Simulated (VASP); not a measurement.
# Sr2TeI (R-3m) in VASP: single point with PBE0

Aim: the single point of Sr2TeI with PBE0.

All numbers are computed with VASP 6.6.1; they aren't measurements. Logs are shortened: lines on timing, memory, paths and dates and some standing lists are left out, and cuts for length are marked.

**1. The cell of the first run**

It takes space group R-3m (No. 166, trigonal). The conventional cell has a = 4.314 Å, b = 4.314 Å, c = 24.835 Å, α = 90.00°, β = 90.00°, γ = 120.00°. I (site symmetry -3m) has 6 Sr at 3.69 Å and 6 I at 4.31 Å and 6 Te at 4.83 Å within 4.9 Å. Sr (site symmetry 3m) has 3 Te at 2.87 Å and 3 I at 3.69 Å and 3 Sr at 3.78 Å within 3.8 Å. Te (site symmetry -3m) has 6 Sr at 2.87 Å within 3.8 Å.

**2. Single point, PBE0**

File POSCAR:

```
Sr2TeI
1.0
    4.3141880000      0.0000000000      0.0000000000
   -2.1570940000      3.7362010000      0.0000000000
    0.0000000000     -2.4907970000      8.2784920000
I Sr Te
1 2 1
Direct
    0.0000000000      0.0000000000      0.0000000000
    0.2239700000      0.4479400000      0.6719100000
    0.7760300000      0.5520600000      0.3280900000
    0.5000000000      0.0000000000      0.5000000000
```

File INCAR.step1:

```
PREC     = Accurate       # precision mode
ENCUT    = 400            # plane-wave cutoff, eV
EDIFF    = 1E-5           # SCF threshold, eV
ISMEAR   = 1              # smearing method
SIGMA    = 0.0709         # smearing width, eV
LREAL    = F              # projectors in reciprocal space
LASPH    = T              # aspherical terms in the spheres
NELM     = 120            # most SCF steps
ALGO     = Normal         # electronic algorithm
ISIF     = 2              # what is computed and relaxed
LWAVE    = T              # write WAVECAR
LCHARG   = F              # write CHGCAR
NBANDS   = 24             # bands
GGA      = PE             # functional
GGA_COMPAT= F
```

File INCAR.step2:

```
PREC     = Accurate       # precision mode
ENCUT    = 400            # plane-wave cutoff, eV
EDIFF    = 1E-6           # SCF threshold, eV
ISMEAR   = 1              # smearing method
SIGMA    = 0.0709         # smearing width, eV
LREAL    = F              # projectors in reciprocal space
LASPH    = T              # aspherical terms in the spheres
NELM     = 120            # most SCF steps
ALGO     = Normal         # electronic algorithm
ISIF     = 2              # what is computed and relaxed
LWAVE    = F              # write WAVECAR
LCHARG   = F              # write CHGCAR
GGA      = PE             # functional
LHFCALC  = T              # exact exchange
AEXX     = 0.25           # exact-exchange fraction
PRECFOCK = Normal       
NBANDS   = 24             # bands
ISTART   = 1            
GGA_COMPAT= F
```

File KPOINTS:

```
regular mesh
0
Gamma
  3 3 3
```

Potentials or basis: VASP PAW PBE potentials, release 64 (I, Sr_sv, Te).

On the command line:

```bash
> cat potpaw_PBE.64/I/POTCAR potpaw_PBE.64/Sr_sv/POTCAR potpaw_PBE.64/Te/POTCAR > POTCAR
> cp INCAR.step1 INCAR
> mpirun -np 1 vasp_std > vasp.out
> cp INCAR.step2 INCAR
> mpirun -np 1 vasp_std > vasp.out
```

OUTCAR:

```text
PREC = Accurate
   ENCUT = 400
   EDIFF = 1E-6
   ISMEAR = 1
   LREAL = F
   LASPH = T
   NELM = 120
   ISIF = 2
   GGA = PE
   LHFCALC = T
   AEXX = 0.25
   PRECFOCK = Normal
   ISTART = 1

 ion  position               nearest neighbor table
   1  0.000  0.000  0.000-   3 3.69   3 3.69   2 3.69   2 3.69   2 3.69   3 3.69
   2  0.224  0.448  0.672-   4 2.87   4 2.87   4 2.87   1 3.69   1 3.69   1 3.69   3 3.78   3 3.78
                             3 3.78
   3  0.776  0.552  0.328-   4 2.87   4 2.87   4 2.87   1 3.69   1 3.69   1 3.69   2 3.78   2 3.78
                             2 3.78
   4  0.500  0.000  0.500-   2 2.87   2 2.87   3 2.87   3 2.87   2 2.87   3 2.87

  LATTYP: Found a trigonal (rhomboedric) cell.
 ALAT       =     8.6450852795
 COS(alpha) =     0.8754825183

  Lattice vectors:

 A1 = (  -0.0000000000,  -2.4907970000,   8.2784920000)
 A2 = (   2.1570940000,   1.2454040000,   8.2784920000)
 A3 = (  -2.1570940000,   1.2454040000,   8.2784920000)

Analysis of symmetry for initial positions (statically):
=====================================================================
 Subroutine PRICEL returns:
 Original cell was already a primitive cell.

 Routine SETGRP: Setting up the symmetry group for a
 trigonal (rhombohedral) supercell.

 Subroutine GETGRP returns: Found 12 space group operations
 (whereof 12 operations were pure point group operations)
 out of a pool of 12 trial point group operations.

The static configuration has the point symmetry D_3d.

Analysis of symmetry for dynamics (positions and initial velocities):
=====================================================================
 Subroutine PRICEL returns:
 Original cell was already a primitive cell.

 Routine SETGRP: Setting up the symmetry group for a
 trigonal (rhombohedral) supercell.

 Subroutine GETGRP returns: Found 12 space group operations
 (whereof 12 operations were pure point group operations)
 out of a pool of 12 trial point group operations.

The dynamic configuration has the point symmetry D_3d.

 Subroutine INISYM returns: Found 12 space group operations
 (whereof 12 operations are pure point group operations),
 and found     1 'primitive' translations

----------------------------------------------------------------------------------------

[... 82 lines left out ...]
   NFREE  =      0    steps in history (QN), initial steepest desc. (CG)
   ISIF   =      2    stress and relaxation
   ISYM   =      3    0-nonsym 1-usesym 2-fastsym
   POTIM  = 0.5000    time-step for ionic-motion
   TEBEG  =    0.0;   TEEND  =   0.0 temperature during run
   PSTRESS=    0.0 pullay stress
   NELECT =      33.0000    total number of electrons
   NUPDOWN=      -1.0000    fix difference up-down
   EMIN   =  10.00;   EMAX   =-10.00  energy-range for DOS
   EFERMI =   0.00;   METHOD = LEGACY
   ISMEAR =     1;   SIGMA  =   0.07  broadening in eV -4-tet -1-fermi 0-gaus
   EFERMI_NEDOS =   21; number of points for ismear=-14 and -15
   IALGO  =     38    algorithm
   IMIX   =      1    mixing-type and parameters
     AMIX     =   0.40;   BMIX     =  1.00
     AMIX_MAG =   1.60;   BMIX_MAG =  1.00
  volume/ion in A,a.u.               =      33.36       225.12
  Fermi-wavevector in a.u.,A,eV,Ry     =   1.027589  1.941861 14.366915  1.055938
  Thomas-Fermi vector in A             =   2.161541
   LORBIT       =      0    0 simple, 1 ext, 2 COOP (PROOUT), +10 PAW based schemes
   GGA     = PE    functional components
   LHFCALC =     T    Hartree Fock is set to
   PRECFOCK=normal    Normal, Fast or Accurate (Low or Medium for compatibility)
   ENCUT4O =  -1.0   cutoff for four orbital integrals eV
   NKREDX  =     1    reduce k-point grid by
   NKREDY  =     1    reduce k-point grid by
   NKREDZ  =     1    reduce k-point grid by
   AEXX    =    0.2500 exact exchange contribution
   HFSCREEN=    0.0000 screening length (either q_TF or 0.3 A-1)
   HFSCREENC=   0.0000 screening length for correlation (either q_TF or 0.3 A-1)
   ENCUTFOCK=  -1.0 apply spherical cutoff to Coloumb kernel
   IVDW    =     0    specifies the selected vdW correction
   LEPSILON=     F    determine dielectric tensor
   LRPA    =     F    only Hartree local field effects (RPA)
 non-spin polarized calculation
 Methfessel and Paxton  Order N= 1 SIGMA  =   0.07
  energy-cutoff  :      400.00
  volume of cell :      133.44
 maximum number of plane-waves:      2431
  NGX = 24; NGY = 24; NGZ = 48

 number of electron      32.9999999 magnetization

 Free energy of the ion-electron system (eV)
  ---------------------------------------------------
  ext. energy  EPLUGINS =         0.00000000
  ---------------------------------------------------
  free energy    TOTEN  =       -14.38569694 eV

  energy without entropy =      -14.38244645  energy(sigma->0) =      -14.38461344

 E-fermi :   5.2808     XC(G=0):  -6.9976

 val. band max:        4.9719364066   @ k =   0.0000   0.3333   0.0000
 cond. band min:       5.3028595268   @ k =   0.3333   0.0000   0.0000
 fundamental gap:      0.3309231202
 Fermi energy:         5.2807711290

 k-point     1 :       0.0000    0.0000    0.0000
  band No.  band energies     occupation
      1     -33.9557      2.00000
      2     -33.9030      2.00000
      3     -15.2438      2.00000
      4     -14.7720      2.00000
      5     -14.7720      2.00000
      6     -14.7336      2.00000
[... 151 lines left out ...]
     23       9.8490      0.00000
     24      10.8780      0.00000

------------------------ aborting loop because EDIFF is reached ----------------------------------------

  FORCE on cell =-STRESS in cart. coord.  units (eV):
  Direction    XX          YY          ZZ          XY          YZ          ZX
  --------------------------------------------------------------------------------------
  -------------------------------------------------------------------------------------
  Total       12.1727449     12.1727749      6.2982629      0.0000000      0.0000028      0.0000000
  in kB      146.1566470    146.1570065     75.6224662      0.0000000      0.0000335      0.0000000
  external PRESSURE =     122.6453733 kB  Pullay stress =       0.0000000 kB

 VOLUME and BASIS-vectors are now :
 -----------------------------------------------------------------------------
  energy-cutoff  :      400.00
  volume of cell :      133.44
      direct lattice vectors                 reciprocal lattice vectors
     4.314188000  0.000000000  0.000000000     0.231793329  0.133825777  0.040264923
    -2.157094000  3.736201000  0.000000000     0.000000000  0.267651553  0.080529846
     0.000000000 -2.490797000  8.278492000     0.000000000  0.000000000  0.120794947

 POSITION                                       TOTAL-FORCE (eV/Angst)
 -----------------------------------------------------------------------------------
      0.00000      0.00000      0.00000        -0.000000      0.000000      0.000000
      0.00000      0.00000      5.56240        -0.000000      0.000002      3.881393
      2.15709      1.24540      2.71609         0.000000     -0.000002     -3.881393
      2.15709     -1.24540      4.13925         0.000000      0.000000      0.000000
 -----------------------------------------------------------------------------------
    total drift:                                0.000000      0.000000      0.000000

  FREE ENERGIE OF THE ION-ELECTRON SYSTEM (eV)
  ---------------------------------------------------
  free  energy   TOTEN  =       -14.3856969357 eV

  energy  without entropy=      -14.3824464528  energy(sigma->0) =      -14.38461344
```

Wall time 12 min (1 thread of Intel Xeon Platinum 8259CL at 2.50GHz (Skylake/Cascade Lake), shared host); peak memory 0.22 GiB.

What came out:

| Item | Value |
| --- | --- |
| Free energy | -14.3857 eV |
| Pressure | 12.3 GPa |
| Largest force | 3.881 eV/Å |
| Band gap on the k mesh | zero (an odd number of electrons rules out a gap without spin polarisation) |

Forces in eV/Å, atoms in the order of the input:
```
I    0.000  0.000  0.000
Sr   0.000  0.000  3.881
Sr   0.000  0.000 -3.881
Te   0.000  0.000  0.000
```

Stress tensor (GPa, compression positive):
```
14.62  0.00  0.00
 0.00 14.62  0.00
 0.00  0.00  7.56
```

Levels at points of the mesh, in eV from the Fermi level:
```csv
k point,band 14,band 15,band 16,band 17,band 18,band 19
"(0.00, 0.00, 0.00)",-4.48,-3.52,-3.52,1.40,2.03,2.03
```

Caveat: the k points lie up to 0.57 Å⁻¹ apart, too coarse for converged energies and pressures of a metal; the PAW data sets were made with another functional, which shifts forces and pressure a little; spin-orbit coupling is left out, which moves the levels of the heavy elements; an odd number of electrons without spin polarisation forces a metal; a magnetic or distorted state may lie lower.

The gap in the log of VASP goes by the Fermi energy; the results here count the filled bands.